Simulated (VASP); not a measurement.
# Cu (Cmcm) in VASP: single point with PBE

Aim: the single point of Cu with PBE.

Everything below comes from runs of VASP 6.6.1. Logs are shortened: lines on timing, memory, paths and dates and some standing lists are left out, and cuts for length are marked.

## Step 1: The cell of the first run

The structure is orthorhombic, space group Cmcm (No. 63). Conventional cell: a = 4.167 Å, b = 2.764 Å, c = 4.167 Å, α = 90.00°, β = 90.00°, γ = 90.00°. Cu (site symmetry m2m) has 14 Cu at 2.44 to 2.95 Å within 3.2 Å.

## Step 2: Single point, PBE (atoms displaced along a vibrational mode)

INCAR

```
SYSTEM = Cu
PREC = Accurate
ENCUT = 520
EDIFF = 1E-6
ISMEAR = 0
SIGMA = 0.15
LREAL = .FALSE.
LASPH = .TRUE.
NELM = 60
ALGO = Fast
ISIF = 2
LWAVE = .FALSE.
LCHARG = .FALSE.
GGA = PE
NBANDS = 18
```

KPOINTS

```
Automatic mesh
0
G
  20 20 12
  0 0 0
```

POSCAR

```
Cu
1.0
   -1.4732621048      1.4732621048      1.3819816208
    1.4732621048     -1.4732621048      1.3819816208
    2.9465242096      2.9465242096      0.0000000000
Cu
2
Direct
   -0.0194286231     -0.0194286231      0.0000000000
    0.5194286231      0.5194286231      0.5000000000
```

Potentials or basis: VASP PAW PBE potentials, release 64 (Cu).

Started as:

```bash
$ cat potpaw_PBE.64/Cu/POTCAR > POTCAR
$ mpirun -np 1 vasp_std > vasp.out
```

OUTCAR:

```text
SYSTEM = Cu
   PREC = Accurate
   ENCUT = 520
   EDIFF = 1E-6
   ISMEAR = 0
   LREAL = .FALSE.
   LASPH = .TRUE.
   NELM = 60
   ISIF = 2
   GGA = PE

 ion  position               nearest neighbor table
   1  0.981  0.981  0.000-   2 2.44   2 2.44   2 2.56   2 2.56
   2  0.519  0.519  0.500-   1 2.44   1 2.44   1 2.56   1 2.56

  LATTYP: Found a base centered orthorhombic cell.
 ALAT       =     2.7639632416
 B/A-ratio  =     1.5076229801
 C/A-ratio  =     1.5076229801

  Lattice vectors:

 A1 = (  -1.4732621048,   1.4732621048,   1.3819816208)
 A2 = (   1.4732621048,  -1.4732621048,   1.3819816208)
 A3 = (   2.9465242096,   2.9465242096,   0.0000000000)

Analysis of symmetry for initial positions (statically):
=====================================================================
 Subroutine PRICEL returns:
 Original cell was already a primitive cell.

 Routine SETGRP: Setting up the symmetry group for a
 base centered orthorhombic supercell.

 Subroutine GETGRP returns: Found  8 space group operations
 (whereof  4 operations were pure point group operations)
 out of a pool of  8 trial point group operations.

The static configuration has the point symmetry C_2v.
 The point group associated with its full space group is D_2h.

Analysis of symmetry for dynamics (positions and initial velocities):
=====================================================================
 Subroutine PRICEL returns:
 Original cell was already a primitive cell.

 Routine SETGRP: Setting up the symmetry group for a
 base centered orthorhombic supercell.

 Subroutine GETGRP returns: Found  8 space group operations
 (whereof  4 operations were pure point group operations)
 out of a pool of  8 trial point group operations.

The dynamic configuration has the point symmetry C_2v.
 The point group associated with its full space group is D_2h.

 Subroutine INISYM returns: Found  8 space group operations
 (whereof  4 operations are pure point group operations),
 and found     1 'primitive' translations

----------------------------------------------------------------------------------------

                                     Primitive cell

  volume of cell :      23.9967

  direct lattice vectors                    reciprocal lattice vectors
    -1.473262105  1.473262105  1.381981621    -0.169691462  0.169691462  0.361799312
     1.473262105 -1.473262105  1.381981621     0.169691462 -0.169691462  0.361799312
     2.946524210  2.946524210  0.000000000     0.169691462  0.169691462  0.000000000

  length of vectors
     2.500175126  2.500175126  4.167014499     0.434153345  0.434153345  0.239979967

  position of ions in fractional coordinates (direct lattice)
     0.980571377  0.980571377  0.000000000
     0.519428623  0.519428623  0.500000000

  ion indices of the primitive-cell ions
   primitive index   ion index
                 1           1
                 2           2

----------------------------------------------------------------------------------------

 KPOINTS: Automatic mesh

Automatic generation of k-mesh.
 Grid dimensions read from file:
 generate k-points for:   20   20   12

 Generating k-lattice:

  Cartesian coordinates                     Fractional coordinates (reciprocal lattice)
    -0.008484573  0.008484573  0.018089966     0.050000000 -0.000000000  0.000000000
     0.008484573 -0.008484573  0.018089966    -0.000000000  0.050000000  0.000000000
     0.014140955  0.014140955  0.000000000     0.000000000  0.000000000  0.083333333

  Length of vectors
     0.021707667  0.021707667  0.019998331

  Shift w.r.t. Gamma in fractional coordinates (k-lattice)
     0.000000000  0.000000000  0.000000000

 Subroutine IBZKPT returns following result:
 ===========================================

 Found    777 irreducible k-points:

 Following reciprocal coordinates:
            Coordinates               Weight
  0.000000  0.000000  0.000000      1.000000
  0.050000 -0.000000  0.000000      4.000000
  0.100000  0.000000  0.000000      4.000000
  0.150000  0.000000  0.000000      4.000000
  0.200000  0.000000  0.000000      4.000000
  0.250000  0.000000  0.000000      4.000000
[... 16 lines left out ...]
 -0.400000  0.050000  0.000000      4.000000
 -0.350000  0.050000  0.000000      4.000000
 [... further k-points ...]
   k-points           NKPTS =    777   k-points in BZ     NKDIM =    777   number of bands    NBANDS=     18
   number of dos      NEDOS =    301   number of ions     NIONS =      2
   total plane-waves  NPLWV =  12800
   dimension x,y,z NGX =    20 NGY =   20 NGZ =   32
   dimension x,y,z NGXF=    40 NGYF=   40 NGZF=   64
   ions per type =               2
   NGX,Y,Z   is equivalent  to a cutoff of  13.30, 13.30, 12.77 a.u.
   NGXF,Y,Z  is equivalent  to a cutoff of  26.60, 26.60, 25.53 a.u.
 SYSTEM =  Cu
   PREC   = accura    normal or accurate (medium, high low for compatibility)
   ISTART =      0    job   : 0-new  1-cont  2-samecut
   ICHARG =      2    charge: 1-file 2-atom 10-const
   ISPIN  =      1    spin polarized calculation?
   LNONCOLLINEAR =      F non collinear calculations
   LSORBIT =      F    spin-orbit coupling
   LASPH  =      T    aspherical Exc in radial PAW
   ENCUT  =  520.0 eV  38.22 Ry    6.18 a.u.   4.65  4.65  7.75*2*pi/ulx,y,z
   NELM   =     60;   NELMIN=  2; NELMDL= -5     # of ELM steps
   EDIFF  = 0.1E-05   stopping-criterion for ELM
   LREAL  =      F    real-space projection
[... 7 lines left out ...]
   TEBEG  =    0.0;   TEEND  =   0.0 temperature during run
   PSTRESS=    0.0 pullay stress
   NELECT =      22.0000    total number of electrons
   NUPDOWN=      -1.0000    fix difference up-down
   EMIN   =  10.00;   EMAX   =-10.00  energy-range for DOS
   EFERMI =   0.00;   METHOD = LEGACY
   ISMEAR =     0;   SIGMA  =   0.15  broadening in eV -4-tet -1-fermi 0-gaus
   EFERMI_NEDOS =   21; number of points for ismear=-14 and -15
   IALGO  =     68    algorithm
   IMIX   =      4    mixing-type and parameters
     AMIX     =   0.40;   BMIX     =  1.00
     AMIX_MAG =   1.60;   BMIX_MAG =  1.00
  volume/ion in A,a.u.               =      12.00        80.97
  Fermi-wavevector in a.u.,A,eV,Ry     =   1.590370  3.005364 34.412918  2.529278
  Thomas-Fermi vector in A             =   2.689076
   LORBIT       =      0    0 simple, 1 ext, 2 COOP (PROOUT), +10 PAW based schemes
   GGA     = PE    functional components
   LHFCALC =     F    Hartree Fock is set to
   AEXX    =    0.0000 exact exchange contribution
   IVDW    =     0    specifies the selected vdW correction
   LEPSILON=     F    determine dielectric tensor
   LRPA    =     F    only Hartree local field effects (RPA)
 non-spin polarized calculation
 RMM-DIIS sequential band-by-band and
 Gauss-broadening in eV      SIGMA  =   0.15
  energy-cutoff  :      520.00
  volume of cell :       24.00
 maximum number of plane-waves:       664
   NGX =  9   NGY =  9   NGZ = 15

 number of electron      22.0000012 magnetization

 Free energy of the ion-electron system (eV)
  ---------------------------------------------------
  ext. energy  EPLUGINS =         0.00000000
  ---------------------------------------------------
  free energy    TOTEN  =        -7.37107309 eV

  energy without entropy =       -7.36298108  energy(sigma->0) =       -7.36702709

 E-fermi :   7.3941     XC(G=0): -12.6342

 val. band max:        7.3930755115   @ k =  -0.4000   0.2000   0.4167
 cond. band min:       7.4091663399   @ k =   0.5000   0.1000   0.0833
 fundamental gap:      0.0160908283
 Fermi energy:         7.3941421945

 k-point     1 :       0.0000    0.0000    0.0000
  band No.  band energies     occupation
      1      -1.8335      2.00000
      2       2.4248      2.00000
      3       3.8630      2.00000
      4       4.1659      2.00000
      5       4.4219      2.00000
      6       4.4428      2.00000
[... 10 lines left out ...]
     17      31.5943      0.00000
     18      31.6254      0.00000

 k-point     2 :       0.0500   -0.0000    0.0000
  band No.  band energies     occupation
      1      -1.7586      2.00000
      2       2.4692      2.00000
      3       3.8647      2.00000
      4       4.1759      2.00000
      5       4.4285      2.00000
      6       4.4353      2.00000
[... 10 lines left out ...]
     17      31.1946      0.00000
     18      31.5662      0.00000

 k-point     3 :       0.1000    0.0000    0.0000
  band No.  band energies     occupation
      1      -1.5354      2.00000
      2       2.5975      2.00000
      3       3.8658      2.00000
      4       4.1876      2.00000
      5       4.4122      2.00000
      6       4.4660      2.00000
[... 10 lines left out ...]
     17      30.3871      0.00000
     18      31.5583      0.00000

 k-point     4 :       0.1500    0.0000    0.0000
  band No.  band energies     occupation
      1      -1.1689      2.00000
      2       2.7946      2.00000
      3       3.8573      2.00000
      4       4.1665      2.00000
      5       4.3711      2.00000
      6       4.5683      2.00000
[... 10 lines left out ...]
     17      28.7085      0.00000
     18      30.2977      0.00000

 k-point     5 :       0.2000    0.0000    0.0000
  band No.  band energies     occupation
      1      -0.6683      2.00000
      2       3.0328      2.00000
      3       3.8343      2.00000
      4       4.1113      2.00000
      5       4.2934      2.00000
      6       4.3169      2.00000
[... 10 lines left out ...]
     17      26.9441      0.00000
     18      28.7888      0.00000

 k-point     6 :       0.2500    0.0000    0.0000
  band No.  band energies     occupation
      1      -0.0502      2.00000
      2       3.2633      2.00000
      3       3.8133      2.00000
      4       4.0411      2.00000
      5       4.0465      2.00000
      6       4.2283      2.00000
[... 307 lines left out ...]
 k-point    21 :       0.5000    0.0500    0.0000
  band No.  band energies     occupation
      1       2.8905      2.00000
      2       3.1367      2.00000
      3       3.6118      2.00000
      4       3.7990      2.00000
      5       3.9439      2.00000
      6       4.1940      2.00000
[... 10 lines left out ...]
     17      22.1729      0.00000
     18      25.9905      0.00000

 k-point    22 :      -0.4500    0.0500    0.0000
  band No.  band energies     occupation
      1       2.5118      2.00000
      2       3.2993      2.00000
      3       3.6162      2.00000
      4       3.8323      2.00000
      5       3.8519      2.00000
      6       4.1431      2.00000
[... 10 lines left out ...]
     17      22.6144      0.00000
     18      25.9286      0.00000

 k-point    23 :      -0.4000    0.0500    0.0000
  band No.  band energies     occupation
      1       1.8991      2.00000
      2       3.4315      2.00000
      3       3.6464      2.00000
      4       3.8256      2.00000
      5       3.9121      2.00000
      6       4.0246      2.00000
[... 10 lines left out ...]
     17      23.2193      0.00000
     18      26.0070      0.00000

 k-point    24 :      -0.3500    0.0500    0.0000
  band No.  band energies     occupation
      1       1.1683      2.00000
      2       3.5153      2.00000
      3       3.7218      2.00000
      4       3.8589      2.00000
      5       3.8776      2.00000
      6       4.0142      2.00000
[... 10 lines left out ...]
     17      23.9981      0.00000
     18      26.1962      0.00000

 [... further k-points ...]
[... 5 lines left out ...]
  --------------------------------------------------------------------------------------
  -------------------------------------------------------------------------------------
  Total        0.2763573      0.2763573      0.2238645      0.0770826      0.0000000      0.0000000
  in kB       18.4513948     18.4513948     14.9466359      5.1465341      0.0000000      0.0000000
  external PRESSURE =      17.2831418 kB  Pullay stress =       0.0000000 kB

 VOLUME and BASIS-vectors are now :
 -----------------------------------------------------------------------------
  energy-cutoff  :      520.00
  volume of cell :       24.00
      direct lattice vectors                 reciprocal lattice vectors
    -1.473262105  1.473262105  1.381981621    -0.169691462  0.169691462  0.361799312
     1.473262105 -1.473262105  1.381981621     0.169691462 -0.169691462  0.361799312
     2.946524210  2.946524210  0.000000000     0.169691462  0.169691462  0.000000000

 POSITION                                       TOTAL-FORCE (eV/Angst)
 -----------------------------------------------------------------------------------
      0.00000      0.00000      2.71026         0.000000      0.000000      0.309036
      1.47326      1.47326      1.43568        -0.000000     -0.000000     -0.309036
 -----------------------------------------------------------------------------------
    total drift:                               -0.000000     -0.000000      0.000000

  FREE ENERGIE OF THE ION-ELECTRON SYSTEM (eV)
  ---------------------------------------------------
  free  energy   TOTEN  =        -7.3710730932 eV

  energy  without entropy=       -7.3629810796  energy(sigma->0) =       -7.36702709
```

Wall time 4.1 min (1 thread of AMD EPYC 7R13 (Zen 3), shared host); peak memory 0.33 GiB.

Results:

```yaml
Free_energy: -7.3711 eV
Pressure: 1.7 GPa
Largest_force: 0.309 eV/Å
Band_gap_on_the_k_mesh: zero (bands 11 and 12 overlap by 6.38 eV)
```

Forces in eV/Å, atoms in the order of the input:
```
Cu   0.000  0.000  0.309
Cu   0.000  0.000 -0.309
```

Levels at points of the mesh, in eV from the Fermi level:
```
           k point  band 9  band 10  band 11  band 12  band 13  band 14
(0.00, 0.00, 0.00)   -2.05    -1.95    -1.41    -0.85     3.82    18.56
(0.50, 0.00, 0.00)   -1.77    -1.72     0.28     0.62     8.41     8.68
(0.50, 0.50, 0.00)   -1.47    -1.39    -0.85     3.82     7.35     7.36
(0.00, 0.00, 0.50)   -2.18    -2.18    -2.00    -2.00    12.58    12.58
(0.50, 0.00, 0.50)   -1.38    -1.38    -0.34    -0.34     4.49     4.49
(0.50, 0.50, 0.50)   -1.47    -1.47     2.87     2.87     4.62     4.62
```

Caveat: the cell differs from its parent crystal (atoms displaced along a vibrational mode).
